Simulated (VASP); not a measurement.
# MnHg (P4/mmm) in VASP: a series of runs

MnHg is run at these levels: PBE; tasks: single point.

Program: VASP 6.6.1. These are calculated values, not measurements. Logs are shortened: lines on timing, memory, paths and dates and some standing lists are left out, and cuts for length are marked.

### 1 The cell of the first run

The typed cell holds 2 atoms: a = 3.146 Å, b = 3.146 Å, c = 3.149 Å, α = 90.00°, β = 90.00°, γ = 90.00°.

### 2 Single point, PBE

File INCAR:

```
PREC = Accurate
ENCUT = 680
EDIFF = 1E-6
ISMEAR = 0
SIGMA = 0.1
LREAL = False
LASPH = True
NELM = 120
ALGO = Normal
ISIF = 2
LWAVE = False
LCHARG = False
GGA = PE
NBANDS = 24
GGA_COMPAT = False
```

File KPOINTS:

```
regular mesh
0
Gamma
  12 12 12
```

File POSCAR:

```
MnHg
1.0
    3.1456117250      0.0000000000      0.0000000000
    0.0000000000      3.1456117250      0.0000000000
    0.0000000000      0.0000000000      3.1494279506
Mn Hg
1 1
Direct
    0.5000000000      0.5000000000      0.5000000000
    0.0000000000      0.0000000000      0.0000000000
```

Potentials or basis: VASP PAW PBE potentials, release 64 (Mn_sv, Hg_sv_GW).

Started as:

```
cat potpaw_PBE.64/Mn_sv/POTCAR potpaw_PBE.64/Hg_sv_GW/POTCAR > POTCAR
mpirun -np 1 vasp_std > vasp.out
```

OUTCAR:

```text
PREC = Accurate
   ENCUT = 680
   EDIFF = 1E-6
   ISMEAR = 0
   LREAL = False
   LASPH = True
   NELM = 120
   ISIF = 2
   GGA = PE

 ion  position               nearest neighbor table
   1  0.500  0.500  0.500-   2 2.73   2 2.73   2 2.73   2 2.73   2 2.73   2 2.73   2 2.73   2 2.73

   2  0.000  0.000  0.000-   1 2.73   1 2.73   1 2.73   1 2.73   1 2.73   1 2.73   1 2.73   1 2.73

  LATTYP: Found a simple tetragonal cell.
 ALAT       =     3.1456117250
 C/A-ratio  =     1.0012131903

  Lattice vectors:

 A1 = (   3.1456117250,   0.0000000000,   0.0000000000)
 A2 = (   0.0000000000,   3.1456117250,   0.0000000000)
 A3 = (   0.0000000000,   0.0000000000,   3.1494279506)

Analysis of symmetry for initial positions (statically):
=====================================================================
 Subroutine PRICEL returns:
 Original cell was already a primitive cell.

 Routine SETGRP: Setting up the symmetry group for a
 simple tetragonal supercell.

 Subroutine GETGRP returns: Found 16 space group operations
 (whereof 16 operations were pure point group operations)
 out of a pool of 16 trial point group operations.

The static configuration has the point symmetry D_4h.

Analysis of symmetry for dynamics (positions and initial velocities):
=====================================================================
 Subroutine PRICEL returns:
 Original cell was already a primitive cell.

 Routine SETGRP: Setting up the symmetry group for a
 simple tetragonal supercell.

 Subroutine GETGRP returns: Found 16 space group operations
 (whereof 16 operations were pure point group operations)
 out of a pool of 16 trial point group operations.

The dynamic configuration has the point symmetry D_4h.

 Subroutine INISYM returns: Found 16 space group operations
 (whereof 16 operations are pure point group operations),
 and found     1 'primitive' translations

----------------------------------------------------------------------------------------

                                     Primitive cell

  volume of cell :      31.1632

  direct lattice vectors                    reciprocal lattice vectors
     3.145611725  0.000000000  0.000000000     0.317903189  0.000000000  0.000000000
     0.000000000  3.145611725  0.000000000     0.000000000  0.317903189  0.000000000
     0.000000000  0.000000000  3.149427951     0.000000000  0.000000000  0.317517980

  length of vectors
     3.145611725  3.145611725  3.149427951     0.317903189  0.317903189  0.317517980

  position of ions in fractional coordinates (direct lattice)
     0.500000000  0.500000000  0.500000000
     0.000000000  0.000000000  0.000000000

  ion indices of the primitive-cell ions
   primitive index   ion index
                 1           1
                 2           2

----------------------------------------------------------------------------------------

 KPOINTS: regular mesh

Automatic generation of k-mesh.
 Grid dimensions read from file:
 generate k-points for:   12   12   12

 Generating k-lattice:

  Cartesian coordinates                     Fractional coordinates (reciprocal lattice)
     0.026491932  0.000000000  0.000000000     0.083333333  0.000000000  0.000000000
     0.000000000  0.026491932  0.000000000     0.000000000  0.083333333  0.000000000
     0.000000000  0.000000000  0.026459832     0.000000000  0.000000000  0.083333333

  Length of vectors
     0.026491932  0.026491932  0.026459832

  Shift w.r.t. Gamma in fractional coordinates (k-lattice)
     0.000000000  0.000000000  0.000000000

 Subroutine IBZKPT returns following result:
 ===========================================

 Found    196 irreducible k-points:

 Following reciprocal coordinates:
            Coordinates               Weight
  0.000000  0.000000  0.000000      1.000000
  0.083333  0.000000  0.000000      4.000000
  0.166667  0.000000  0.000000      4.000000
  0.250000  0.000000  0.000000      4.000000
  0.333333  0.000000  0.000000      4.000000
  0.416667  0.000000  0.000000      4.000000
[... 16 lines left out ...]
  0.333333  0.333333  0.000000      4.000000
  0.416667  0.333333  0.000000      8.000000
 [... further k-points ...]
   k-points           NKPTS =    196   k-points in BZ     NKDIM =    196   number of bands    NBANDS=     24
   number of dos      NEDOS =    301   number of ions     NIONS =      2
   total plane-waves  NPLWV =  21952
   dimension x,y,z NGX =    28 NGY =   28 NGZ =   28
   dimension x,y,z NGXF=    56 NGYF=   56 NGZF=   56
   ions per type =               1   1
   NGX,Y,Z   is equivalent  to a cutoff of  14.80, 14.80, 14.78 a.u.
   NGXF,Y,Z  is equivalent  to a cutoff of  29.60, 29.60, 29.56 a.u.
 SYSTEM =  unknown system
   PREC   = accura    normal or accurate (medium, high low for compatibility)
   ISTART =      0    job   : 0-new  1-cont  2-samecut
   ICHARG =      2    charge: 1-file 2-atom 10-const
   ISPIN  =      1    spin polarized calculation?
   LNONCOLLINEAR =      F non collinear calculations
   LSORBIT =      F    spin-orbit coupling
   LASPH  =      T    aspherical Exc in radial PAW
   ENCUT  =  680.0 eV  49.98 Ry    7.07 a.u.   6.69  6.69  6.70*2*pi/ulx,y,z
   NELM   =    120;   NELMIN=  2; NELMDL= -5     # of ELM steps
   EDIFF  = 0.1E-05   stopping-criterion for ELM
   LREAL  =      F    real-space projection
[... 7 lines left out ...]
   TEBEG  =    0.0;   TEEND  =   0.0 temperature during run
   PSTRESS=    0.0 pullay stress
   NELECT =      35.0000    total number of electrons
   NUPDOWN=      -1.0000    fix difference up-down
   EMIN   =  10.00;   EMAX   =-10.00  energy-range for DOS
   EFERMI =   0.00;   METHOD = LEGACY
   ISMEAR =     0;   SIGMA  =   0.10  broadening in eV -4-tet -1-fermi 0-gaus
   EFERMI_NEDOS =   21; number of points for ismear=-14 and -15
   IALGO  =     38    algorithm
   IMIX   =      4    mixing-type and parameters
     AMIX     =   0.40;   BMIX     =  1.00
     AMIX_MAG =   1.60;   BMIX_MAG =  1.00
  volume/ion in A,a.u.               =      15.58       105.15
  Fermi-wavevector in a.u.,A,eV,Ry     =   1.701702  3.215751 39.399617  2.895790
  Thomas-Fermi vector in A             =   2.781606
   LORBIT       =      0    0 simple, 1 ext, 2 COOP (PROOUT), +10 PAW based schemes
   GGA     = PE    functional components
   LHFCALC =     F    Hartree Fock is set to
   AEXX    =    0.0000 exact exchange contribution
   IVDW    =     0    specifies the selected vdW correction
   LEPSILON=     F    determine dielectric tensor
   LRPA    =     F    only Hartree local field effects (RPA)
 non-spin polarized calculation
 Gauss-broadening in eV      SIGMA  =   0.10
  energy-cutoff  :      680.00
  volume of cell :       31.16
 maximum number of plane-waves:      1280
 NGX is ok and might be reduce to    28
   NGX = 13   NGY = 13   NGZ = 13

 number of electron      35.0000001 magnetization

 Free energy of the ion-electron system (eV)
  ---------------------------------------------------
  ext. energy  EPLUGINS =         0.00000000
  ---------------------------------------------------
  free energy    TOTEN  =        -7.43140833 eV

  energy without entropy =       -7.41358411  energy(sigma->0) =       -7.42249622

 E-fermi :  10.0154     XC(G=0): -12.9920

 val. band max:       10.0055328157   @ k =   0.1667   0.0000   0.0000
 cond. band min:      10.0213400694   @ k =   0.1667   0.1667   0.2500
 fundamental gap:      0.0158072537
 Fermi energy:        10.0153807787

 k-point     1 :       0.0000    0.0000    0.0000
  band No.  band energies     occupation
      1    -105.5399      2.00000
      2     -68.8982      2.00000
      3     -53.8439      2.00000
      4     -53.8438      2.00000
      5     -53.8438      2.00000
      6     -37.6579      2.00000
[... 16 lines left out ...]
     23      22.0448      0.00000
     24      23.6930      0.00000

 k-point     2 :       0.0833    0.0000    0.0000
  band No.  band energies     occupation
      1    -105.5399      2.00000
      2     -68.8981      2.00000
      3     -53.8455      2.00000
      4     -53.8438      2.00000
      5     -53.8437      2.00000
      6     -37.6602      2.00000
[... 16 lines left out ...]
     23      22.4414      0.00000
     24      23.6561      0.00000

 k-point     3 :       0.1667    0.0000    0.0000
  band No.  band energies     occupation
      1    -105.5398      2.00000
      2     -68.8977      2.00000
      3     -53.8502      2.00000
      4     -53.8434      2.00000
      5     -53.8433      2.00000
      6     -37.6669      2.00000
[... 16 lines left out ...]
     23      22.6378      0.00000
     24      23.5914      0.00000

 k-point     4 :       0.2500    0.0000    0.0000
  band No.  band energies     occupation
      1    -105.5397      2.00000
      2     -68.8971      2.00000
      3     -53.8566      2.00000
      4     -53.8429      2.00000
      5     -53.8428      2.00000
      6     -37.6760      2.00000
[... 16 lines left out ...]
     23      22.6232      0.00000
     24      23.4930      0.00000

 k-point     5 :       0.3333    0.0000    0.0000
  band No.  band energies     occupation
      1    -105.5395      2.00000
      2     -68.8966      2.00000
      3     -53.8629      2.00000
      4     -53.8423      2.00000
      5     -53.8422      2.00000
      6     -37.6849      2.00000
[... 16 lines left out ...]
     23      22.6641      0.00000
     24      23.3830      0.00000

 k-point     6 :       0.4167    0.0000    0.0000
  band No.  band energies     occupation
      1    -105.5394      2.00000
      2     -68.8962      2.00000
      3     -53.8676      2.00000
      4     -53.8419      2.00000
      5     -53.8418      2.00000
      6     -37.6915      2.00000
[... 16 lines left out ...]
     23      22.9047      0.00000
     24      23.2953      0.00000
[... 379 lines left out ...]
 k-point    21 :       0.4167    0.2500    0.0000
  band No.  band energies     occupation
      1    -105.5391      2.00000
      2     -68.8950      2.00000
      3     -53.8669      2.00000
      4     -53.8549      2.00000
      5     -53.8410      2.00000
      6     -37.6889      2.00000
[... 16 lines left out ...]
     23      22.0972      0.00000
     24      23.2383      0.00000

 k-point    22 :       0.5000    0.2500    0.0000
  band No.  band energies     occupation
      1    -105.5390      2.00000
      2     -68.8949      2.00000
      3     -53.8686      2.00000
      4     -53.8548      2.00000
      5     -53.8408      2.00000
      6     -37.6911      2.00000
[... 16 lines left out ...]
     23      23.0736      0.00000
     24      23.2749      0.00000

 k-point    23 :       0.3333    0.3333    0.0000
  band No.  band energies     occupation
      1    -105.5391      2.00000
      2     -68.8949      2.00000
      3     -53.8619      2.00000
      4     -53.8616      2.00000
      5     -53.8409      2.00000
      6     -37.6822      2.00000
[... 16 lines left out ...]
     23      21.7127      0.00000
     24      23.1463      0.00000

 k-point    24 :       0.4167    0.3333    0.0000
  band No.  band energies     occupation
      1    -105.5390      2.00000
      2     -68.8944      2.00000
      3     -53.8665      2.00000
      4     -53.8615      2.00000
      5     -53.8405      2.00000
      6     -37.6876      2.00000
[... 16 lines left out ...]
     23      22.7283      0.00000
     24      23.1100      0.00000

 [... further k-points ...]
[... 5 lines left out ...]
  --------------------------------------------------------------------------------------
  -------------------------------------------------------------------------------------
  Total       -0.0732098     -0.0732098     -0.0789923      0.0000000      0.0000000     -0.0000000
  in kB       -3.7639007     -3.7639007     -4.0611914      0.0000000      0.0000000     -0.0000000
  external PRESSURE =      -3.8629976 kB  Pullay stress =       0.0000000 kB

 VOLUME and BASIS-vectors are now :
 -----------------------------------------------------------------------------
  energy-cutoff  :      680.00
  volume of cell :       31.16
      direct lattice vectors                 reciprocal lattice vectors
     3.145611725  0.000000000  0.000000000     0.317903189  0.000000000  0.000000000
     0.000000000  3.145611725  0.000000000     0.000000000  0.317903189  0.000000000
     0.000000000  0.000000000  3.149427951     0.000000000  0.000000000  0.317517980

 POSITION                                       TOTAL-FORCE (eV/Angst)
 -----------------------------------------------------------------------------------
      1.57281      1.57281      1.57471         0.000000      0.000000      0.000000
      0.00000      0.00000      0.00000         0.000000      0.000000      0.000000
 -----------------------------------------------------------------------------------
    total drift:                                0.000000      0.000000      0.000000

  FREE ENERGIE OF THE ION-ELECTRON SYSTEM (eV)
  ---------------------------------------------------
  free  energy   TOTEN  =        -7.4314083311 eV

  energy  without entropy=       -7.4135841096  energy(sigma->0) =       -7.42249622
```

Wall time 94 s (1 thread of Intel Xeon Platinum 8559C (Emerald Rapids), shared host); peak memory 0.37 GiB.

What came out:

```yaml
Free_energy: -7.4314 eV
Pressure: -0.4 GPa
Band_gap_on_the_k_mesh: zero (an odd number of electrons rules out a gap without spin polarisation)
```

Levels at points of the mesh, in eV from the Fermi level:
```
           k point  band 15  band 16  band 17  band 18  band 19  band 20  band 21  band 22
(0.00, 0.00, 0.00)    -0.86    -0.86     0.34     0.34     0.34     6.21     6.24     6.24
(0.50, 0.00, 0.00)    -4.47    -1.44    -0.77    -0.76     0.03     0.91    12.23    12.26
(0.50, 0.50, 0.00)    -1.19    -1.19    -0.54     0.28     0.28     0.56     3.12     5.41
(0.00, 0.00, 0.50)    -4.48    -1.44    -0.76    -0.76     0.03     0.90    12.25    12.25
(0.50, 0.00, 0.50)    -1.20    -1.20    -0.55     0.28     0.28     0.55     3.12     5.40
(0.50, 0.50, 0.50)    -2.43    -2.43     0.59     0.59     1.83     6.00     6.00     6.01
```

Caveat: spin-orbit coupling is left out, which moves the levels of the heavy elements; the run has no spin polarisation. Spin polarisation is off, so any magnetic state and its effect on volume and gap are missing.

### 3 Single point, PBE, collinear spin

This run uses another cell than the first one, of 17.91 Å³/atom.

File INCAR:

```
PREC = Accurate ; ENCUT = 520
EDIFF = 1E-6 ; ISMEAR = 0
SIGMA = 0.1 ; LREAL = False
LASPH = True ; NELM = 150
ALGO = Fast ; ISIF = 2
LWAVE = False ; LCHARG = False
ISPIN = 2 ; MAGMOM = 3 -0.1
LORBIT = 11 ; NUPDOWN = 2.5
LMAXMIX = 4 ; GGA = PE
NBANDS = 24
```

KPOINTS is that of step 2.

File POSCAR:

```
MnHg
1.0
    3.2880000000      0.0000000000      0.0000000000
    0.0000000000      3.2880000000      0.0000000000
    0.0000000000      0.0000000000      3.3130000000
Mn Hg
1 1
Direct
    0.5000000000      0.5000000000      0.5000000000
    0.0000000000      0.0000000000      0.0000000000
```

Potentials or basis: VASP PAW PBE potentials, release 64 (Mn_pv, Hg).

Started as:

```
cat potpaw_PBE.64/Mn_pv/POTCAR potpaw_PBE.64/Hg/POTCAR > POTCAR
mpirun -np 1 vasp_std > vasp.out
```

Run time: 2.3 min. Hardware: 1 thread of AMD EPYC 9R45 (Zen 5), shared host; peak memory 0.32 GiB.

Results (log left out):

```
Free energy                                           : -8.0430 eV
Pressure                                              : -6.4 GPa
Net moment                                            : 2.50 μB per cell
Site moments                                          : Mn +2.70; Hg -0.13 μB
Valence electrons inside the program's atomic spheres : Mn 11.46; Hg 10.56
```

Stress tensor (GPa, compression positive):
```
-6.49  0.00  0.00
 0.00 -6.49  0.00
 0.00  0.00 -6.31
```

Caveat: the cell stands under tension; spin-orbit coupling is left out, which moves the levels of the heavy elements; the total moment is fixed, so each spin has its own Fermi level and the state may be an excited one.

### 4 Single point, PBE, collinear spin

This run uses another cell than the first one, of 17.91 Å³/atom.

File INCAR:

```
SYSTEM = MnHg
  PREC = Accurate
  ENCUT = 520
  EDIFF = 1E-6
  ISMEAR = 0
  SIGMA = 0.1
  LREAL = .FALSE.
  LASPH = .TRUE.
  NELM = 150
  ALGO = Normal
  ISIF = 2
  LWAVE = .FALSE.
  LCHARG = .FALSE.
  ISPIN = 2
  MAGMOM = 3.62 -0.09
  LORBIT = 11
  NUPDOWN = 3.12
  LMAXMIX = 4
  GGA = PE
  NBANDS = 24
```

File KPOINTS:

```
Automatic mesh
0
G
  12 12 12
  0 0 0
```

POSCAR is that of step 3.

Started as:

```
cat potpaw_PBE.64/Mn_pv/POTCAR potpaw_PBE.64/Hg/POTCAR > POTCAR
mpirun -np 1 vasp_std > vasp.out
```

It took 2.1 min on 1 thread of AMD EPYC 9R45 (Zen 5), shared host; peak memory 0.32 GiB.

Results (log left out):

```yaml
Free_energy: -8.3314 eV
Pressure: -3.0 GPa
Net_moment: 3.12 μB per cell
Site_moments: Mn +3.26; Hg -0.13 μB
Valence_electrons_inside_the_program's_atomic_spheres: Mn 11.45; Hg 10.58
```

Caveat: spin-orbit coupling is left out, which moves the levels of the heavy elements; the total moment is fixed, so each spin has its own Fermi level and the state may be an excited one.

### 5 Summary

```csv
potentials or basis,spin,fixed moment (μB),cell,cutoff (eV),pressure (GPa),moment (μB)
"VASP PAW PBE potentials, release 64 (Mn_sv, Hg_sv_GW)",off,-,"a = 3.146, b = 3.146, c = 3.149 Å, 2 atoms",680,-0.4,-
"VASP PAW PBE potentials, release 64 (Mn_pv, Hg)",collinear,2.5,"a = 3.288, b = 3.288, c = 3.313 Å, 2 atoms",520,-6.4,2.50
"VASP PAW PBE potentials, release 64 (Mn_pv, Hg)",collinear,3.12,"a = 3.288, b = 3.288, c = 3.313 Å, 2 atoms",520,-3.0,3.12
```

Alike in all rows: task single point; level PBE; k mesh 12 × 12 × 12; smearing gaussian 0.1 eV.

Caveats: spin-orbit coupling is left out, which moves the levels of the heavy elements; the total moment is fixed, so each spin has its own Fermi level and the state may be an excited one (at least some runs); the cell stands under tension (at least some runs).

Total energies depend on the potentials used, so only differences within one code and one set of settings carry meaning.
